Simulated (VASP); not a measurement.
# BN (P6_3/mmc) in VASP: single point with r2SCAN+D3(BJ)

Aim: the single point of BN with r2SCAN+D3(BJ).

All numbers are computed with VASP 6.6.1; they aren't measurements. Logs are shortened: lines on timing, memory, paths and dates and some standing lists are left out, and cuts for length are marked.

### 1 The cell of the first run

It takes space group P6_3/mmc (No. 194, hexagonal). The conventional cell has a = 2.294 Å, b = 2.294 Å, c = 7.934 Å, α = 90.00°, β = 90.00°, γ = 120.00°. Within 1.8 Å of B (site symmetry -6m2) lie 3 N at 1.32 Å. N (site symmetry -6m2) has 3 B at 1.32 Å within 1.8 Å.

### 2 Single point, r2SCAN+D3(BJ)

File POSCAR:

```
BN
1.0
    2.2943082580      0.0000000000      0.0000000000
   -1.1471541290      1.9869292355      0.0000000000
    0.0000000000      0.0000000000      7.9344112779
B N
2 2
Direct
    0.3333333333      0.6666666667      0.2500000000
    0.6666666667      0.3333333333      0.7500000000
    0.3333333333      0.6666666667      0.7500000000
    0.6666666667      0.3333333333      0.2500000000
```

File INCAR.step1:

```
PREC = Accurate ; ENCUT = 660
ISMEAR = 0 ; SIGMA = 0.05
LREAL = F ; LASPH = T
NELM = 120 ; NBANDS = 16
GGA = PE ; ALGO = Normal
EDIFF = 1E-5 ; LWAVE = T
LCHARG = F ; GGA_COMPAT = F
```

File INCAR.step2:

```
PREC = Accurate ; ENCUT = 660
EDIFF = 1E-6 ; ISMEAR = 0
SIGMA = 0.05 ; LREAL = F
LASPH = T ; NELM = 120
ALGO = Normal ; ISIF = 2
LWAVE = F ; LCHARG = F
METAGGA = R2SCAN ; LMIXTAU = T
IVDW = 12 ; VDW_S6 = 1.0
VDW_S8 = 0.78981345 ; VDW_A1 = 0.49484001
VDW_A2 = 5.73083694 ; NBANDS = 16
ISTART = 1 ; GGA_COMPAT = F
```

File KPOINTS:

```
regular mesh
0
Gamma
  12 12 4
```

Potentials or basis: VASP PAW PBE potentials, release 64 (B, N).

Launch:

```console
$ cat potpaw_PBE.64/B/POTCAR potpaw_PBE.64/N/POTCAR > POTCAR
$ cp INCAR.step1 INCAR
$ mpirun -np 1 vasp_std > vasp.out
$ cp INCAR.step2 INCAR
$ mpirun -np 1 vasp_std > vasp.out
```

OUTCAR:

```text
PREC = Accurate
   ENCUT = 660
   EDIFF = 1E-6
   ISMEAR = 0
   LREAL = F
   LASPH = T
   NELM = 120
   ISIF = 2
   METAGGA = R2SCAN
   IVDW = 12
   ISTART = 1
 IVDW          = 12

 ion  position               nearest neighbor table
   1  0.333  0.667  0.250-   4 1.32   4 1.32   4 1.32
   2  0.667  0.333  0.750-   3 1.32   3 1.32   3 1.32
   3  0.333  0.667  0.750-   2 1.32   2 1.32   2 1.32
   4  0.667  0.333  0.250-   1 1.32   1 1.32   1 1.32

  LATTYP: Found a hexagonal cell.
 ALAT       =     2.2943082580
 C/A-ratio  =     3.4583021921

  Lattice vectors:

 A1 = (   2.2943082580,   0.0000000000,   0.0000000000)
 A2 = (  -1.1471541290,   1.9869292355,   0.0000000000)
 A3 = (   0.0000000000,   0.0000000000,   7.9344112779)

Analysis of symmetry for initial positions (statically):
=====================================================================
 Subroutine PRICEL returns:
 Original cell was already a primitive cell.

 Routine SETGRP: Setting up the symmetry group for a
 hexagonal supercell.

 Subroutine GETGRP returns: Found 24 space group operations
 (whereof 12 operations were pure point group operations)
 out of a pool of 24 trial point group operations.

The static configuration has the point symmetry D_3d.
 The point group associated with its full space group is D_6h.

Analysis of symmetry for dynamics (positions and initial velocities):
=====================================================================
 Subroutine PRICEL returns:
 Original cell was already a primitive cell.

 Routine SETGRP: Setting up the symmetry group for a
 hexagonal supercell.

 Subroutine GETGRP returns: Found 24 space group operations
 (whereof 12 operations were pure point group operations)
 out of a pool of 24 trial point group operations.

The dynamic configuration has the point symmetry D_3d.
 The point group associated with its full space group is D_6h.

 Subroutine INISYM returns: Found 24 space group operations
 (whereof 12 operations are pure point group operations),
 and found     1 'primitive' translations

----------------------------------------------------------------------------------------

                                     Primitive cell

  volume of cell :      36.1700

  direct lattice vectors                    reciprocal lattice vectors
     2.294308258  0.000000000  0.000000000     0.435861222  0.251644594  0.000000000
    -1.147154129  1.986929235  0.000000000     0.000000000  0.503289187  0.000000000
     0.000000000  0.000000000  7.934411278     0.000000000  0.000000000  0.126033295

  length of vectors
     2.294308258  2.294308258  7.934411278     0.503289187  0.503289187  0.126033295

  position of ions in fractional coordinates (direct lattice)
     0.333333333  0.666666667  0.250000000
     0.666666667  0.333333333  0.750000000
     0.333333333  0.666666667  0.750000000
     0.666666667  0.333333333  0.250000000

  ion indices of the primitive-cell ions
   primitive index   ion index
                 1           1
                 2           2
                 3           3
                 4           4

----------------------------------------------------------------------------------------

 KPOINTS: regular mesh

Automatic generation of k-mesh.
 Grid dimensions read from file:
 generate k-points for:   12   12    4

 Generating k-lattice:

  Cartesian coordinates                     Fractional coordinates (reciprocal lattice)
     0.036321768  0.020970383  0.000000000     0.083333333  0.000000000  0.000000000
     0.000000000  0.041940766  0.000000000     0.000000000  0.083333333  0.000000000
     0.000000000  0.000000000  0.031508324     0.000000000  0.000000000  0.250000000

  Length of vectors
     0.041940766  0.041940766  0.031508324

  Shift w.r.t. Gamma in fractional coordinates (k-lattice)
     0.000000000  0.000000000  0.000000000

 Subroutine IBZKPT returns following result:
 ===========================================

 Found     57 irreducible k-points:

 Following reciprocal coordinates:
            Coordinates               Weight
  0.000000  0.000000  0.000000      1.000000
  0.083333  0.000000  0.000000      6.000000
  0.166667  0.000000  0.000000      6.000000
  0.250000  0.000000  0.000000      6.000000
  0.333333  0.000000  0.000000      6.000000
  0.416667  0.000000  0.000000      6.000000
[... 16 lines left out ...]
  0.250000  0.000000  0.250000     12.000000
  0.333333  0.000000  0.250000     12.000000
 [... further k-points ...]
   k-points           NKPTS =     57   k-points in BZ     NKDIM =     57   number of bands    NBANDS=     16
   number of dos      NEDOS =    301   number of ions     NIONS =      4
   total plane-waves  NPLWV =  28000
   dimension x,y,z NGX =    20 NGY =   20 NGZ =   70
   dimension x,y,z NGXF=    40 NGYF=   40 NGZF=  140
   ions per type =               2   2
   NGX,Y,Z   is equivalent  to a cutoff of  14.49, 14.49, 14.67 a.u.
   NGXF,Y,Z  is equivalent  to a cutoff of  28.98, 28.98, 29.33 a.u.
 SYSTEM =  unknown system
   PREC   = accura    normal or accurate (medium, high low for compatibility)
   ISTART =      1    job   : 0-new  1-cont  2-samecut
   ICHARG =      0    charge: 1-file 2-atom 10-const
   ISPIN  =      1    spin polarized calculation?
   LNONCOLLINEAR =      F non collinear calculations
   LSORBIT =      F    spin-orbit coupling
   LASPH  =      T    aspherical Exc in radial PAW
   ENCUT  =  660.0 eV  48.51 Ry    6.96 a.u.   4.81  4.81 16.62*2*pi/ulx,y,z
   NELM   =    120;   NELMIN=  2; NELMDL=  0     # of ELM steps
   EDIFF  = 0.1E-05   stopping-criterion for ELM
   LREAL  =      F    real-space projection
   EDIFFG = 0.1E-04   stopping-criterion for IOM
   NSW    =      0    number of steps for IOM
   IBRION =     -1    ionic relax: 0-MD 1-quasi-New 2-CG
   NFREE  =      0    steps in history (QN), initial steepest desc. (CG)
   ISIF   =      2    stress and relaxation
   ISYM   =      2    0-nonsym 1-usesym 2-fastsym
   POTIM  = 0.5000    time-step for ionic-motion
   TEBEG  =    0.0;   TEEND  =   0.0 temperature during run
   PSTRESS=    0.0 pullay stress
   NELECT =      16.0000    total number of electrons
   NUPDOWN=      -1.0000    fix difference up-down
   EMIN   =  10.00;   EMAX   =-10.00  energy-range for DOS
   EFERMI =   0.00;   METHOD = LEGACY
   ISMEAR =     0;   SIGMA  =   0.05  broadening in eV -4-tet -1-fermi 0-gaus
   EFERMI_NEDOS =   21; number of points for ismear=-14 and -15
   IALGO  =     38    algorithm
   IMIX   =      4    mixing-type and parameters
     AMIX     =   0.40;   BMIX     =  1.00
     AMIX_MAG =   1.60;   BMIX_MAG =  1.00
  volume/ion in A,a.u.               =       9.04        61.02
  Fermi-wavevector in a.u.,A,eV,Ry     =   1.247379  2.357205 21.170055  1.555955
  Thomas-Fermi vector in A             =   2.381514
   LORBIT       =      0    0 simple, 1 ext, 2 COOP (PROOUT), +10 PAW based schemes
   METAGGA = R2SCAN    functional components
   LHFCALC =     F    Hartree Fock is set to
   AEXX    =    0.0000 exact exchange contribution
   IVDW    =    12    specifies the selected vdW correction
   LEPSILON=     F    determine dielectric tensor
   LRPA    =     F    only Hartree local field effects (RPA)
 non-spin polarized calculation
 Gauss-broadening in eV      SIGMA  =   0.05
  energy-cutoff  :      660.00
  volume of cell :       36.17
 maximum number of plane-waves:      1404
 NGX is ok and might be reduce to    20

 number of electron      15.9999999 magnetization

 Free energy of the ion-electron system (eV)
  ---------------------------------------------------
  ext. energy  EPLUGINS =         0.00000000
  ---------------------------------------------------
  free energy    TOTEN  =       -36.42061762 eV

  energy without entropy =      -36.42061762  energy(sigma->0) =      -36.42061762

 E-fermi :   2.0421     XC(G=0): -10.0193

 val. band max:        1.7989630315   @ k =   0.3333   0.3333   0.5000
 cond. band min:       6.1400572726   @ k =   0.0000   0.0000   0.0000
 fundamental gap:      4.3410942411
 Fermi energy:         2.0421045199

 k-point     1 :       0.0000    0.0000    0.0000
  band No.  band energies     occupation
      1     -18.6179      2.00000
      2     -18.5626      2.00000
      3      -5.5046      2.00000
      4      -4.7816      2.00000
      5       0.8140      2.00000
      6       0.8140      2.00000
[... 8 lines left out ...]
     15      16.5155      0.00000
     16      18.4937      0.00000

 k-point     2 :       0.0833    0.0000    0.0000
  band No.  band energies     occupation
      1     -18.4506      2.00000
      2     -18.3963      2.00000
      3      -5.2690      2.00000
      4      -4.5531      2.00000
      5       0.1489      2.00000
      6       0.1513      2.00000
[... 8 lines left out ...]
     15      17.3181      0.00000
     16      18.0018      0.00000

 k-point     3 :       0.1667    0.0000    0.0000
  band No.  band energies     occupation
      1     -17.9559      2.00000
      2     -17.9049      2.00000
      3      -4.5709      2.00000
      4      -3.8777      2.00000
      5      -1.5543      2.00000
      6      -1.5498      2.00000
[... 8 lines left out ...]
     15      18.5025      0.00000
     16      19.4735      0.00000

 k-point     4 :       0.2500    0.0000    0.0000
  band No.  band energies     occupation
      1     -17.1616      2.00000
      2     -17.1160      2.00000
      3      -3.7452      2.00000
      4      -3.7439      2.00000
      5      -3.4421      2.00000
      6      -2.7921      2.00000
[... 8 lines left out ...]
     15      17.6514      0.00000
     16      22.5583      0.00000
[... 324 lines left out ...]
 k-point    22 :       0.1667    0.0000    0.2500
  band No.  band energies     occupation
      1     -17.9485      2.00000
      2     -17.9125      2.00000
      3      -4.4783      2.00000
      4      -3.9895      2.00000
      5      -1.5529      2.00000
      6      -1.5499      2.00000
[... 8 lines left out ...]
     15      19.1444      0.00000
     16      19.4765      0.00000

 k-point    23 :       0.2500    0.0000    0.2500
  band No.  band energies     occupation
      1     -17.1550      2.00000
      2     -17.1228      2.00000
      3      -3.7472      2.00000
      4      -3.7456      2.00000
      5      -3.3517      2.00000
      6      -2.8944      2.00000
[... 8 lines left out ...]
     15      19.0268      0.00000
     16      22.5624      0.00000

 k-point    24 :       0.3333    0.0000    0.2500
  band No.  band energies     occupation
      1     -16.1343      2.00000
      2     -16.1079      2.00000
      3      -5.9700      2.00000
      4      -5.9659      2.00000
      5      -2.1957      2.00000
      6      -2.1917      2.00000
[... 8 lines left out ...]
     15      20.1806      0.00000
     16      22.3171      0.00000

 [... further k-points ...]

------------------------ aborting loop because EDIFF is reached ----------------------------------------

 Edisp (eV)   -0.25307

 E8    (eV) :    -0.0540

  FORCE on cell =-STRESS in cart. coord.  units (eV):
  Direction    XX          YY          ZZ          XY          YZ          ZX
  --------------------------------------------------------------------------------------
  -------------------------------------------------------------------------------------
  Total      26.11499    26.11499    -0.56989     0.00000    -0.00000     0.00000
  in kB    1156.78229  1156.78229   -25.24387     0.00000    -0.00000     0.00000
  external pressure =      762.77 kB  Pullay stress =        0.00 kB

 VOLUME and BASIS-vectors are now :
 -----------------------------------------------------------------------------
  energy-cutoff  :      660.00
  volume of cell :       36.17
      direct lattice vectors                 reciprocal lattice vectors
     2.294308258  0.000000000  0.000000000     0.435861222  0.251644594  0.000000000
    -1.147154129  1.986929235  0.000000000     0.000000000  0.503289187  0.000000000
     0.000000000  0.000000000  7.934411278     0.000000000  0.000000000  0.126033295

 POSITION                                       TOTAL-FORCE (eV/Angst)
 -----------------------------------------------------------------------------------
     -0.00000      1.32462      1.98360         0.000000      0.000000      0.000000
      1.14715      0.66231      5.95081         0.000000     -0.000000      0.000000
     -0.00000      1.32462      5.95081        -0.000000     -0.000000      0.000000
      1.14715      0.66231      1.98360        -0.000000     -0.000000      0.000000
 -----------------------------------------------------------------------------------
    total drift:                               -0.000000      0.000000      0.000000

  FREE ENERGIE OF THE ION-ELECTRON SYSTEM (eV)
  ---------------------------------------------------
  free  energy   TOTEN  =       -36.6736887131 eV

  energy  without entropy=      -36.6736887131  energy(sigma->0) =      -36.67368871
```

Wall time 4.7 min (1 thread of Intel Xeon 8481C, shared host); peak memory 0.19 GiB.

What came out:

```yaml
Free_energy: -36.6737 eV
Pressure: 76.3 GPa
Band_gap_on_the_k_mesh: 4.34 eV (least direct gap 5.32 eV)
Dispersion_energy_per_atom: -0.063 eV
```

Caveat: the stress differs along the axes, from -3 to 116 GPa; the PAW data sets were made with another functional, which shifts forces and pressure a little.
